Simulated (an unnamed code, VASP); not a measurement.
## Si: VASP beside the unnamed code

```
Si
1.0
     6.85803   -1.90827    0.00201
     6.85803    1.90827    0.00201
    -0.73897    0.00000    6.24678
Si
8
Direct
  0.05526 0.05526 0.87329
  0.94474 0.94474 0.12671
  0.55898 0.55898 0.65323
  0.44102 0.44102 0.34677
  0.21249 0.21249 0.05714
  0.78751 0.78751 0.94286
  0.72705 0.72705 0.58568
  0.27295 0.27295 0.41432
```

Alike in both runs: task single point; functional LDA; k mesh 10 × 10 × 6; occupations gaussian, width 0.03 eV; no spin polarisation.

|  | VASP | unnamed code |
| --- | --- | --- |
| version | VASP 6.6.1 | unnamed code |
| potentials or method | VASP PAW LDA potentials, release 64 (Si) | scalar-relativistic, plane waves, PAW |
| plane-wave cutoff (eV) | 520 | 420 |
| valence electrons in the cell | 32 | 32 |

The unnamed code gave:

- gap on the k mesh at the Fermi level (eV): 0.13
- least direct gap on the mesh (eV): 0.41
- pressure (GPa): 0.0

Task: What did VASP give for the same quantities?

Result: gap on the k mesh at the Fermi level (eV): 0.13; least direct gap on the mesh (eV): 0.41; pressure (GPa): 0.1.

The unnamed code warns that its potentials were made for another functional, while VASP's fit it. LDA's correlation is that of Perdew and Zunger in VASP and of Perdew and Wang (1992) in the unnamed code.

How long it took:

|  | VASP | unnamed code |
| --- | --- | --- |
| wall time | not given | 28 s |
| run on | 1 core | 4 threads |
| processor | Intel Xeon 8259CL | Arm Neoverse N1 |
| launch command | `mpirun -np 1 vasp_std > vasp.out` | `dft run input.yaml --threads 4 --pin off --max-ram 8192MiB --backend cpu --events-out ev --progress --plain --runs-dir out` |

Each run was timed once on a shared host, so it is rough. A time includes anything else that the run computed. The unnamed code was a development build.
